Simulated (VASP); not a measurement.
# Al2Cu (P4/mmm) in VASP: single point with PBEsol+D4

Aim: the single point of Al2Cu with PBEsol+D4.

Everything below comes from runs of VASP 6.6.1. Logs are shortened: lines on timing, memory, paths and dates and some standing lists are left out, and cuts for length are marked.

### 1 The cell of the first run

The structure is tetragonal, space group P4/mmm (No. 123). The conventional cell has a = 2.931 Å, b = 2.931 Å, c = 6.046 Å, α = 90.00°, β = 90.00°, γ = 90.00°. Al (site symmetry 4mm) has 5 Al at 2.48 to 2.93 Å and 4 Cu at 2.73 Å within 3.3 Å. Within 3.6 Å of Cu (site symmetry 4/mmm) lie 8 Al at 2.73 Å and 4 Cu at 2.93 Å.

### 2 Single point, PBEsol+D4

INCAR

```
SYSTEM = Al2Cu
ALGO = Normal
EDIFF = 1E-6
ENCUT = 600
GGA = PS
GGA_COMPAT = .FALSE.
ISIF = 2
ISMEAR = 0
IVDW = 13
LASPH = .TRUE.
LCHARG = .FALSE.
LREAL = .FALSE.
LWAVE = .FALSE.
NBANDS = 16
NELM = 120
PREC = Accurate
SIGMA = 0.1
```

KPOINTS

```
k-points
0
G
  14 14 8
  0 0 0
```

POSCAR

```
Al2Cu
1.0
    2.9305626952      0.0000000000      0.0000000000
    0.0000000000      2.9305626952      0.0000000000
    0.0000000000      0.0000000000      6.0464860697
Al Cu
2 1
Direct
    0.5000000000      0.5000000000      0.2950000000
    0.5000000000      0.5000000000      0.7050000000
    0.0000000000      0.0000000000      0.0000000000
```

Potentials or basis: VASP PAW PBE potentials, release 64 (Al, Cu).

The run is started by

```sh
cat potpaw_PBE.64/Al/POTCAR potpaw_PBE.64/Cu/POTCAR > POTCAR
mpirun -np 1 vasp_std > vasp.out
```

OUTCAR:

```text
SYSTEM = Al2Cu
   EDIFF = 1E-6
   ENCUT = 600
   GGA = PS
   ISIF = 2
   ISMEAR = 0
   IVDW = 13
   LASPH = .TRUE.
   LREAL = .FALSE.
   NELM = 120
   PREC = Accurate

 ion  position               nearest neighbor table
   1  0.500  0.500  0.295-   2 2.48   3 2.73   3 2.73   3 2.73   3 2.73
   2  0.500  0.500  0.705-   1 2.48   3 2.73   3 2.73   3 2.73   3 2.73
   3  0.000  0.000  0.000-   1 2.73   2 2.73   1 2.73   2 2.73   1 2.73   2 2.73   1 2.73   2 2.73

  LATTYP: Found a simple tetragonal cell.
 ALAT       =     2.9305626952
 C/A-ratio  =     2.0632508834

  Lattice vectors:

 A1 = (   2.9305626952,   0.0000000000,   0.0000000000)
 A2 = (   0.0000000000,   2.9305626952,   0.0000000000)
 A3 = (   0.0000000000,   0.0000000000,   6.0464860697)

Analysis of symmetry for initial positions (statically):
=====================================================================
 Subroutine PRICEL returns:
 Original cell was already a primitive cell.

 Routine SETGRP: Setting up the symmetry group for a
 simple tetragonal supercell.

 Subroutine GETGRP returns: Found 16 space group operations
 (whereof 16 operations were pure point group operations)
 out of a pool of 16 trial point group operations.

The static configuration has the point symmetry D_4h.

Analysis of symmetry for dynamics (positions and initial velocities):
=====================================================================
 Subroutine PRICEL returns:
 Original cell was already a primitive cell.

 Routine SETGRP: Setting up the symmetry group for a
 simple tetragonal supercell.

 Subroutine GETGRP returns: Found 16 space group operations
 (whereof 16 operations were pure point group operations)
 out of a pool of 16 trial point group operations.

The dynamic configuration has the point symmetry D_4h.

 Subroutine INISYM returns: Found 16 space group operations
 (whereof 16 operations are pure point group operations),
 and found     1 'primitive' translations

----------------------------------------------------------------------------------------

                                     Primitive cell

  volume of cell :      51.9284

  direct lattice vectors                    reciprocal lattice vectors
     2.930562695  0.000000000  0.000000000     0.341231396  0.000000000  0.000000000
     0.000000000  2.930562695  0.000000000     0.000000000  0.341231396  0.000000000
     0.000000000  0.000000000  6.046486070     0.000000000  0.000000000  0.165385314

  length of vectors
     2.930562695  2.930562695  6.046486070     0.341231396  0.341231396  0.165385314

  position of ions in fractional coordinates (direct lattice)
     0.500000000  0.500000000  0.295000000
     0.500000000  0.500000000  0.705000000
     0.000000000  0.000000000  0.000000000

  ion indices of the primitive-cell ions
   primitive index   ion index
                 1           1
                 2           2
                 3           3

----------------------------------------------------------------------------------------

 KPOINTS: k-points

Automatic generation of k-mesh.
 Grid dimensions read from file:
 generate k-points for:   14   14    8

 Generating k-lattice:

  Cartesian coordinates                     Fractional coordinates (reciprocal lattice)
     0.024373671  0.000000000  0.000000000     0.071428571  0.000000000  0.000000000
     0.000000000  0.024373671  0.000000000     0.000000000  0.071428571  0.000000000
     0.000000000  0.000000000  0.020673164     0.000000000  0.000000000  0.125000000

  Length of vectors
     0.024373671  0.024373671  0.020673164

  Shift w.r.t. Gamma in fractional coordinates (k-lattice)
     0.000000000  0.000000000  0.000000000

 Subroutine IBZKPT returns following result:
 ===========================================

 Found    180 irreducible k-points:

 Following reciprocal coordinates:
            Coordinates               Weight
  0.000000  0.000000  0.000000      1.000000
  0.071429  0.000000  0.000000      4.000000
  0.142857  0.000000  0.000000      4.000000
  0.214286  0.000000  0.000000      4.000000
  0.285714  0.000000  0.000000      4.000000
  0.357143  0.000000  0.000000      4.000000
[... 16 lines left out ...]
  0.285714  0.214286  0.000000      8.000000
  0.357143  0.214286  0.000000      8.000000
 [... further k-points ...]
   k-points           NKPTS =    180   k-points in BZ     NKDIM =    180   number of bands    NBANDS=     16
   number of dos      NEDOS =    301   number of ions     NIONS =      3
   total plane-waves  NPLWV =  27648
   dimension x,y,z NGX =    24 NGY =   24 NGZ =   48
   dimension x,y,z NGXF=    48 NGYF=   48 NGZF=   96
   ions per type =               2   1
   NGX,Y,Z   is equivalent  to a cutoff of  13.61, 13.61, 13.20 a.u.
   NGXF,Y,Z  is equivalent  to a cutoff of  27.23, 27.23, 26.39 a.u.
 SYSTEM =  Al2Cu
   PREC   = accura    normal or accurate (medium, high low for compatibility)
   ISTART =      0    job   : 0-new  1-cont  2-samecut
   ICHARG =      2    charge: 1-file 2-atom 10-const
   ISPIN  =      1    spin polarized calculation?
   LNONCOLLINEAR =      F non collinear calculations
   LSORBIT =      F    spin-orbit coupling
   LASPH  =      T    aspherical Exc in radial PAW
   ENCUT  =  600.0 eV  44.10 Ry    6.64 a.u.   5.85  5.85 12.08*2*pi/ulx,y,z
   NELM   =    120;   NELMIN=  2; NELMDL= -5     # of ELM steps
   EDIFF  = 0.1E-05   stopping-criterion for ELM
   LREAL  =      F    real-space projection
   EDIFFG = 0.1E-04   stopping-criterion for IOM
   NSW    =      0    number of steps for IOM
   IBRION =     -1    ionic relax: 0-MD 1-quasi-New 2-CG
   NFREE  =      0    steps in history (QN), initial steepest desc. (CG)
   ISIF   =      2    stress and relaxation
   ISYM   =      2    0-nonsym 1-usesym 2-fastsym
   POTIM  = 0.5000    time-step for ionic-motion
   TEBEG  =    0.0;   TEEND  =   0.0 temperature during run
   PSTRESS=    0.0 pullay stress
   NELECT =      17.0000    total number of electrons
   NUPDOWN=      -1.0000    fix difference up-down
   EMIN   =  10.00;   EMAX   =-10.00  energy-range for DOS
   EFERMI =   0.00;   METHOD = LEGACY
   ISMEAR =     0;   SIGMA  =   0.10  broadening in eV -4-tet -1-fermi 0-gaus
   EFERMI_NEDOS =   21; number of points for ismear=-14 and -15
   IALGO  =     38    algorithm
   IMIX   =      4    mixing-type and parameters
     AMIX     =   0.40;   BMIX     =  1.00
     AMIX_MAG =   1.60;   BMIX_MAG =  1.00
  volume/ion in A,a.u.               =      17.31       116.81
  Fermi-wavevector in a.u.,A,eV,Ry     =   1.128295  2.132169 17.320900  1.273050
  Thomas-Fermi vector in A             =   2.264985
   LORBIT       =      0    0 simple, 1 ext, 2 COOP (PROOUT), +10 PAW based schemes
   GGA     = PS    functional components
   LHFCALC =     F    Hartree Fock is set to
   AEXX    =    0.0000 exact exchange contribution
   IVDW    =    13    specifies the selected vdW correction
   LEPSILON=     F    determine dielectric tensor
   LRPA    =     F    only Hartree local field effects (RPA)
 non-spin polarized calculation
 Gauss-broadening in eV      SIGMA  =   0.10
  energy-cutoff  :      600.00
  volume of cell :       51.93
 maximum number of plane-waves:      1768
 NGX is ok and might be reduce to    24

 number of electron      17.0000000 magnetization

 Free energy of the ion-electron system (eV)
  ---------------------------------------------------
  ext. energy  EPLUGINS =         0.00000000
  ---------------------------------------------------
  free energy    TOTEN  =       -12.40126670 eV

  energy without entropy =      -12.39775407  energy(sigma->0) =      -12.39951038

 E-fermi :   6.2266     XC(G=0): -10.2965

 val. band max:        6.2064286604   @ k =   0.2857   0.0714   0.2500
 cond. band min:       6.2289630641   @ k =   0.5000   0.5000   0.5000
 fundamental gap:      0.0225344037
 Fermi energy:         6.2266355929

 k-point     1 :       0.0000    0.0000    0.0000
  band No.  band energies     occupation
      1      -3.4857      2.00000
      2       0.1361      2.00000
      3       0.7151      2.00000
      4       2.4323      2.00000
      5       3.0613      2.00000
      6       3.0834      2.00000
[... 8 lines left out ...]
     15      16.1415      0.00000
     16      16.1415      0.00000

 k-point     2 :       0.0714    0.0000    0.0000
  band No.  band energies     occupation
      1      -3.3973      2.00000
      2       0.2028      2.00000
      3       0.7971      2.00000
      4       2.4471      2.00000
      5       3.0709      2.00000
      6       3.0818      2.00000
[... 8 lines left out ...]
     15      15.9166      0.00000
     16      16.2026      0.00000

 k-point     3 :       0.1429    0.0000    0.0000
  band No.  band energies     occupation
      1      -3.1328      2.00000
      2       0.3963      2.00000
      3       1.0387      2.00000
      4       2.4883      2.00000
      5       3.0860      2.00000
      6       3.0975      2.00000
[... 8 lines left out ...]
     15      15.6480      0.00000
     16      16.3857      0.00000

 k-point     4 :       0.2143    0.0000    0.0000
  band No.  band energies     occupation
      1      -2.6953      2.00000
      2       0.6931      2.00000
      3       1.4212      2.00000
      4       2.5458      2.00000
      5       3.1143      2.00000
      6       3.1244      2.00000
[... 8 lines left out ...]
     15      16.1923      0.00000
     16      16.6893      0.00000
[... 324 lines left out ...]
 k-point    22 :       0.2143    0.2143    0.0000
  band No.  band energies     occupation
      1      -1.9174      2.00000
      2       1.1775      2.00000
      3       2.0304      2.00000
      4       2.7110      2.00000
      5       2.8133      2.00000
      6       3.0956      2.00000
[... 8 lines left out ...]
     15      13.5390      0.00000
     16      15.1132      0.00000

 k-point    23 :       0.2857    0.2143    0.0000
  band No.  band energies     occupation
      1      -1.3245      2.00000
      2       1.4620      2.00000
      3       2.3306      2.00000
      4       2.7478      2.00000
      5       2.7698      2.00000
      6       3.0708      2.00000
[... 8 lines left out ...]
     15      14.0925      0.00000
     16      15.3079      0.00000

 k-point    24 :       0.3571    0.2143    0.0000
  band No.  band energies     occupation
      1      -0.5833      2.00000
      2       1.7030      2.00000
      3       2.4587      2.00000
      4       2.7156      2.00000
      5       2.7156      2.00000
      6       3.0702      2.00000
[... 8 lines left out ...]
     15      14.7119      0.00000
     16      14.7353      0.00000

 [... further k-points ...]

------------------------ aborting loop because EDIFF is reached ----------------------------------------

  DFT-D4 for vdW energy calculation

  Edisp (eV):   -0.60275

  FORCE on cell =-STRESS in cart. coord.  units (eV):
  Direction    XX          YY          ZZ          XY          YZ          ZX
  --------------------------------------------------------------------------------------
  -------------------------------------------------------------------------------------
  Total      -4.00550    -4.00550    -2.78127     0.00000     0.00000     0.00000
  in kB    -123.58390  -123.58390   -85.81224     0.00000     0.00000     0.00000
  external pressure =     -110.99 kB  Pullay stress =        0.00 kB

 VOLUME and BASIS-vectors are now :
 -----------------------------------------------------------------------------
  energy-cutoff  :      600.00
  volume of cell :       51.93
      direct lattice vectors                 reciprocal lattice vectors
     2.930562695  0.000000000  0.000000000     0.341231396  0.000000000  0.000000000
     0.000000000  2.930562695  0.000000000     0.000000000  0.341231396  0.000000000
     0.000000000  0.000000000  6.046486070     0.000000000  0.000000000  0.165385314

 POSITION                                       TOTAL-FORCE (eV/Angst)
 -----------------------------------------------------------------------------------
      1.46528      1.46528      1.78371        -0.000000      0.000000     -1.558741
      1.46528      1.46528      4.26277         0.000000     -0.000000      1.558741
      0.00000      0.00000      0.00000        -0.000000     -0.000000      0.000000
 -----------------------------------------------------------------------------------
    total drift:                                0.000000      0.000000      0.000000

  FREE ENERGIE OF THE ION-ELECTRON SYSTEM (eV)
  ---------------------------------------------------
  free  energy   TOTEN  =       -13.0040157891 eV

  energy  without entropy=      -13.0005031579  energy(sigma->0) =      -13.00225947
```

Wall time 2.8 min (1 thread of Intel Xeon 8259CL, shared host); peak memory 0.31 GiB.

Results:

| Property | Result |
| --- | --- |
| Free energy | -13.0040 eV |
| Pressure | -11.1 GPa |
| Largest force | 1.559 eV/Å |
| Band gap on the k mesh | zero (an odd number of electrons rules out a gap without spin polarisation) |
| Dispersion energy per atom | -0.201 eV |

Forces on the atoms (eV/Å):
```
Al   0.000  0.000 -1.559
Al   0.000  0.000  1.559
Cu   0.000  0.000  0.000
```

Stress tensor (GPa, compression positive):
```
-12.36   0.00   0.00
  0.00 -12.36   0.00
  0.00   0.00  -8.58
```

Levels at points of the mesh, in eV from the Fermi level:
| k point | band 6 | band 7 | band 8 | band 9 | band 10 | band 11 |
| --- | --- | --- | --- | --- | --- | --- |
| (0.00, 0.00, 0.00) | -3.14 | -3.14 | -2.82 | 5.70 | 6.35 | 6.35 |
| (0.50, 0.00, 0.00) | -3.06 | -2.32 | -1.92 | -1.85 | -0.17 | 0.60 |
| (0.50, 0.50, 0.00) | -1.68 | -1.68 | -1.06 | 1.10 | 2.51 | 2.51 |
| (0.00, 0.00, 0.50) | -3.15 | -2.82 | -1.37 | 0.83 | 7.19 | 7.24 |
| (0.50, 0.00, 0.50) | -3.18 | -3.15 | -3.06 | -1.96 | 3.16 | 3.76 |
| (0.50, 0.50, 0.50) | -1.20 | -0.80 | -0.80 | 0.00 | 0.00 | 1.73 |

Caveat: the cell stands under tension; the PAW data sets were made with another functional, which shifts forces and pressure a little.

The gap in the log of VASP goes by the Fermi energy; the results here count the filled bands.